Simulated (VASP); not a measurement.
# Mg3Cd2Te3 (R-3m) in VASP: relaxation of cell and atoms with PBE

Aim: the relaxation of cell and atoms of Mg3Cd2Te3 with PBE.

Program: VASP 6.6.1. These are calculated values, not measurements. Logs are shortened: lines on timing, memory, paths and dates and some standing lists are left out, and cuts for length are marked.

### Step 1. The cell of the first run

The structure is trigonal, space group R-3m (No. 166). The conventional cell has a = 6.273 Å, b = 6.273 Å, c = 20.732 Å, α = 90.00°, β = 90.00°, γ = 120.00°. Within 3.3 Å of Mg (site symmetry 2/m) lie 2 Cd at 2.52 Å and 4 Mg at 3.14 Å and 2 Te at 3.14 Å. Cd (site symmetry 3m) has 1 Te at 2.47 Å and 3 Mg at 2.52 Å within 3.3 Å. Within 3.3 Å of Te (site symmetry 3m) lie 1 Cd at 2.47 Å and 1 Te at 2.68 Å. Te (site symmetry -3m) has 2 Te at 2.68 Å and 6 Mg at 3.14 Å within 3.5 Å.

The cell was generated, and may not be a known phase.

### Step 2. Relaxation of cell and atoms, PBE

The input, INCAR:

```
SYSTEM = Mg3Cd2Te3
PREC = Accurate ; ENCUT = 600
EDIFF = 1E-6 ; ISMEAR = 0
SIGMA = 0.2 ; LREAL = .False.
LASPH = .True. ; NELM = 60
ALGO = Normal ; ISIF = 3
LWAVE = .False. ; LCHARG = .False.
GGA = PE ; IBRION = 2
NSW = 36 ; EDIFFG = -0.08
```

The input, KPOINTS:

```
Automatic mesh
0
Gamma
  3 3 3
  0 0 0
```

The input, POSCAR:

```
Mg3Cd2Te3
1.0
    3.1364226900      1.8108144800      6.9106218700
   -3.1364226900      1.8108144800      6.9106218700
    0.0000000000     -3.6216289600      6.9106218700
Mg Cd Te
3 2 3
Direct
    0.0000000000      0.0000000000      0.5000000000
    0.5000000000      0.0000000000      0.0000000000
    0.0000000000      0.5000000000      0.0000000000
    0.7487033000      0.7487033000      0.7487033000
    0.2512967000      0.2512967000      0.2512967000
    0.3705143800      0.3705143800      0.3705143800
    0.6294856200      0.6294856200      0.6294856200
    0.5000000000      0.5000000000      0.5000000000
```

Potentials or basis: VASP PAW PBE potentials, release 64 (Mg, Cd, Te).

The run is started by

```sh
$ cat potpaw_PBE.64/Mg/POTCAR potpaw_PBE.64/Cd/POTCAR potpaw_PBE.64/Te/POTCAR > POTCAR
$ mpirun -np 1 vasp_std > vasp.out
```

OUTCAR:

```text
SYSTEM = Mg3Cd2Te3
   PREC = Accurate
   ENCUT = 600
   EDIFF = 1E-6
   ISMEAR = 0
   LREAL = .False.
   LASPH = .True.
   NELM = 60
   ISIF = 3
   GGA = PE
   IBRION = 2
   NSW = 36
   EDIFFG = -0.08

 ion  position               nearest neighbor table
   1  0.000  0.000  0.500-   4 2.52   5 2.52   2 3.14   3 3.14   3 3.14   2 3.14   8 3.14   8 3.14

   2  0.500  0.000  0.000-   4 2.52   5 2.52   1 3.14   8 3.14   8 3.14   1 3.14   3 3.14   3 3.14

   3  0.000  0.500  0.000-   4 2.52   5 2.52   1 3.14   8 3.14   1 3.14   8 3.14   2 3.14   2 3.14

   4  0.749  0.749  0.749-   7 2.47   1 2.52   3 2.52   2 2.52
   5  0.251  0.251  0.251-   6 2.47   1 2.52   3 2.52   2 2.52
   6  0.371  0.371  0.371-   5 2.47   8 2.68
   7  0.629  0.629  0.629-   4 2.47   8 2.68
   8  0.500  0.500  0.500-   6 2.68   7 2.68   2 3.14   3 3.14   2 3.14   3 3.14   1 3.14   1 3.14

  LATTYP: Found a trigonal (rhomboedric) cell.
 ALAT       =     7.8021081126
 COS(alpha) =     0.6767971053

  Lattice vectors:

 A1 = (   3.1364226900,   1.8108144800,   6.9106218700)
 A2 = (  -3.1364226900,   1.8108144800,   6.9106218700)
 A3 = (   0.0000000000,  -3.6216289600,   6.9106218700)

Analysis of symmetry for initial positions (statically):
=====================================================================
 Subroutine PRICEL returns:
 Original cell was already a primitive cell.

 Routine SETGRP: Setting up the symmetry group for a
 trigonal (rhombohedral) supercell.

 Subroutine GETGRP returns: Found 12 space group operations
 (whereof 12 operations were pure point group operations)
 out of a pool of 12 trial point group operations.

The static configuration has the point symmetry D_3d.

Analysis of symmetry for dynamics (positions and initial velocities):
=====================================================================
 Subroutine PRICEL returns:
 Original cell was already a primitive cell.

 Routine SETGRP: Setting up the symmetry group for a
 trigonal (rhombohedral) supercell.

 Subroutine GETGRP returns: Found 12 space group operations
 (whereof 12 operations were pure point group operations)
 out of a pool of 12 trial point group operations.

The dynamic configuration has the point symmetry D_3d.

 Subroutine INISYM returns: Found 12 space group operations
 (whereof 12 operations are pure point group operations),
 and found     1 'primitive' translations

[... 90 lines left out ...]
   NSW    =     36    number of steps for IOM
   IBRION =      2    ionic relax: 0-MD 1-quasi-New 2-CG
   NFREE  =      1    steps in history (QN), initial steepest desc. (CG)
   ISIF   =      3    stress and relaxation
   ISYM   =      2    0-nonsym 1-usesym 2-fastsym
   POTIM  = 0.5000    time-step for ionic-motion
   TEBEG  =    0.0;   TEEND  =   0.0 temperature during run
   PSTRESS=    0.0 pullay stress
   NELECT =      48.0000    total number of electrons
   NUPDOWN=      -1.0000    fix difference up-down
   EMIN   =  10.00;   EMAX   =-10.00  energy-range for DOS
   EFERMI =   0.00;   METHOD = LEGACY
   ISMEAR =     0;   SIGMA  =   0.20  broadening in eV -4-tet -1-fermi 0-gaus
   EFERMI_NEDOS =   21; number of points for ismear=-14 and -15
   IALGO  =     38    algorithm
   IMIX   =      4    mixing-type and parameters
     AMIX     =   0.40;   BMIX     =  1.00
     AMIX_MAG =   1.60;   BMIX_MAG =  1.00
  volume/ion in A,a.u.               =      29.44       198.65
  Fermi-wavevector in a.u.,A,eV,Ry     =   0.963451  1.820658 12.629441  0.928238
  Thomas-Fermi vector in A             =   2.092997
   LORBIT       =      0    0 simple, 1 ext, 2 COOP (PROOUT), +10 PAW based schemes
   GGA     = PE    functional components
   LHFCALC =     F    Hartree Fock is set to
   AEXX    =    0.0000 exact exchange contribution
   IVDW    =     0    specifies the selected vdW correction
   LEPSILON=     F    determine dielectric tensor
   LRPA    =     F    only Hartree local field effects (RPA)
 conjugate gradient relaxation of ions
 non-spin polarized calculation
 Gauss-broadening in eV      SIGMA  =   0.20
  energy-cutoff  :      600.00
  volume of cell :      235.49
 maximum number of plane-waves:      7899
 NGX is ok and might be reduce to    64

--------------------------------------- Ionic step        1  -------------------------------------------

 number of electron      48.0000003 magnetization

 Free energy of the ion-electron system (eV)
  ---------------------------------------------------
  ext. energy  EPLUGINS =         0.00000000
  ---------------------------------------------------
  free energy    TOTEN  =       -10.89235015 eV

  energy without entropy =      -10.79188765  energy(sigma->0) =      -10.84211890

------------------------ aborting loop because EDIFF is reached ----------------------------------------

  FORCE on cell =-STRESS in cart. coord.  units (eV):
  Direction    XX          YY          ZZ          XY          YZ          ZX
  --------------------------------------------------------------------------------------
  -------------------------------------------------------------------------------------
  Total        6.6456663      6.6456662     36.8323793      0.0000000      0.0000000      0.0000000
  in kB       45.2139223     45.2139221    250.5898235      0.0000000      0.0000000      0.0000000
  external PRESSURE =     113.6725560 kB  Pullay stress =       0.0000000 kB
[... 107 lines left out ...]
  FREE ENERGIE OF THE ION-ELECTRON SYSTEM (eV)
  ---------------------------------------------------
  free  energy   TOTEN  =       -13.7716328311 eV

  energy  without entropy=      -13.6622771988  energy(sigma->0) =      -13.71695501

[... ionic steps 4 to 10 ...]

--------------------------------------- Ionic step       11  -------------------------------------------

 number of electron      47.9999995 magnetization

------------------------ aborting loop because EDIFF is reached ----------------------------------------
[... 79 lines left out ...]
--------------------------------------- Ionic step       13  -------------------------------------------

 number of electron      47.9999995 magnetization

 Free energy of the ion-electron system (eV)
  ---------------------------------------------------
  ext. energy  EPLUGINS =         0.00000000
  ---------------------------------------------------
  free energy    TOTEN  =       -15.14613762 eV

  energy without entropy =      -15.06418606  energy(sigma->0) =      -15.10516184

 E-fermi :   2.7640     XC(G=0):  -8.1883

 val. band max:        2.7520264515   @ k =   0.3333   0.3333   0.3333
 cond. band min:       2.7724300538   @ k =   0.0000   0.0000   0.0000
 fundamental gap:      0.0204036023
 Fermi energy:         2.7639983800

 k-point     1 :       0.0000    0.0000    0.0000
  band No.  band energies     occupation
      1      -9.9808      2.00000
      2      -8.1009      2.00000
      3      -7.7392      2.00000
      4      -5.9096      2.00000
      5      -5.8602      2.00000
      6      -5.8602      2.00000
[... 216 lines left out ...]
  FREE ENERGIE OF THE ION-ELECTRON SYSTEM (eV)
  ---------------------------------------------------
  free  energy   TOTEN  =       -15.1461376221 eV

  energy  without entropy=      -15.0641860551  energy(sigma->0) =      -15.10516184

 reached required accuracy - stopping structural energy minimisation
```

OSZICAR:

```text
N       E                     dE             d eps       ncg     rms          rms(c)
DAV:   1     0.298548319965E+03    0.29855E+03   -0.21162E+04   348   0.154E+03
DAV:   2     0.104118460025E+02   -0.28814E+03   -0.27565E+03   383   0.304E+02
DAV:   3    -0.113807604995E+02   -0.21793E+02   -0.21015E+02   411   0.781E+01
[... 150 lines left out ...]
DAV:   4    -0.151465967116E+02    0.27048E-02   -0.34110E-03   368   0.319E-01    0.217E-01
DAV:   5    -0.151461186850E+02    0.47803E-03   -0.11090E-03   373   0.201E-01    0.119E-01
DAV:   6    -0.151461375693E+02   -0.18884E-04   -0.17581E-04   363   0.966E-02    0.489E-02
DAV:   7    -0.151461370629E+02    0.50641E-06   -0.69653E-05   381   0.575E-02    0.133E-02
DAV:   8    -0.151461376221E+02   -0.55920E-06   -0.62597E-06   358   0.211E-02
  13 F= -.15146138E+02 E0= -.15105162E+02  d E =-.812169E-02
```

CONTCAR:

```text
Mg3Cd2Te3
   1.00000000000000
     2.9604246941985921    1.7092019906724885    8.6618416804020999
    -2.9604246941985921    1.7092019906724885    8.6618416804020999
    -0.0000000000000000   -3.4184039813449769    8.6618416804020999
  Mg              Cd              Te
     3     2     3
Direct
     0.0000000000000000    0.0000000000000000    0.5000000000000000
     0.5000000000000000    0.0000000000000000    1.0000000000000000
     0.0000000000000000    0.5000000000000000    1.0000000000000000
     0.7288693204526460    0.7288693204526460    0.7288693204526460
     0.2711306795473541    0.2711306795473541    0.2711306795473541
     0.3856069272119217    0.3856069272119217    0.3856069272119217
     0.6143930727880783    0.6143930727880783    0.6143930727880783
     0.5000000000000000    0.5000000000000000    0.5000000000000000

  0.00000000E+00  0.00000000E+00  0.00000000E+00
  0.00000000E+00  0.00000000E+00  0.00000000E+00
  0.00000000E+00  0.00000000E+00  0.00000000E+00
  0.00000000E+00  0.00000000E+00  0.00000000E+00
  0.00000000E+00  0.00000000E+00  0.00000000E+00
  0.00000000E+00  0.00000000E+00  0.00000000E+00
  0.00000000E+00  0.00000000E+00  0.00000000E+00
  0.00000000E+00  0.00000000E+00  0.00000000E+00
```

Wall time 13 min (1 thread of Intel Xeon Platinum 8559C (Emerald Rapids), shared host); peak memory 0.64 GiB.

Results:

- Free energy: -15.1461 eV
- Relaxed volume: 32.87 Å³/atom
- Relaxed cell: a = 9.312 Å, b = 9.312 Å, c = 9.312 Å, α = 37.07°, β = 37.07°, γ = 37.07°
- Space group after relaxing (to 0.1 Å): R-3m (No. 166)
- Energy gained by relaxing: 531.7 meV/atom
- Ionic steps: 13
- Pressure after relaxing: 0.1 GPa
- Largest force after relaxing: 0.011 eV/Å
- Band gap on the k mesh: zero (bands 24 and 25 overlap by 0.35 eV)

Forces on the atoms (eV/Å):
```
Mg   0.000  0.000  0.000
Mg   0.000  0.000  0.000
Mg   0.000  0.000  0.000
Cd   0.000  0.000 -0.001
Cd   0.000  0.000  0.001
Te   0.000  0.000 -0.011
Te   0.000  0.000  0.011
Te   0.000  0.000  0.000
```

The path:
```
step  energy change (eV)  largest force (eV/Å)  pressure (GPa)  volume (Å³)
   1              0.0000                0.7163           11.37       235.49
   2             -2.7840                1.3021           -2.48       311.33
   3             -2.8793                1.3990           -1.10       293.61
   4             -2.8816                1.3865           -1.37       296.56
   5             -3.2763                1.1427           -1.38       287.94
   6             -3.9394                0.6013           -0.15       261.33
   7             -3.9443                0.5603            0.29       257.62
   8             -4.0944                0.5796            0.32       257.92
   9             -4.1926                0.3955            0.75       258.34
  10             -4.1988                0.4746            0.59       258.27
  11             -4.2447                0.0538           -0.43       268.04
  12             -4.2457                0.1024           -0.32       266.75
  13             -4.2538                0.0111            0.08       262.97
```

Final structure:
```yaml
crystal:
  lattice:
    - [2.96042, 1.70920, 8.66184]
    - [-2.96042, 1.70920, 8.66184]
    - [0.00000, -3.41840, 8.66184]
  atoms:
    - { symbol: Mg, position: [0.00000, 0.00000, 0.50000] }
    - { symbol: Mg, position: [0.50000, 0.00000, 0.00000] }
    - { symbol: Mg, position: [0.00000, 0.50000, 0.00000] }
    - { symbol: Cd, position: [0.72887, 0.72887, 0.72887] }
    - { symbol: Cd, position: [0.27113, 0.27113, 0.27113] }
    - { symbol: Te, position: [0.38561, 0.38561, 0.38561] }
    - { symbol: Te, position: [0.61439, 0.61439, 0.61439] }
    - { symbol: Te, position: [0.50000, 0.50000, 0.50000] }
```

Levels at points of the mesh, in eV from the Fermi level:
```
           k point  band 21  band 22  band 23  band 24  band 25  band 26  band 27  band 28
(0.00, 0.00, 0.00)    -2.22    -1.01    -1.01    -0.57    -0.05    -0.05     0.01     0.40
```

Caveat: the k points lie up to 0.42 Å⁻¹ apart in the final cell; semilocal functionals underestimate gaps, and a narrow one can read as zero; a cell axis changed by over 15 % at a fixed basis, so the end point is rough; spin-orbit coupling is left out, which moves the levels of the heavy elements.

The gap in the log of VASP goes by the Fermi energy; the results here count the filled bands.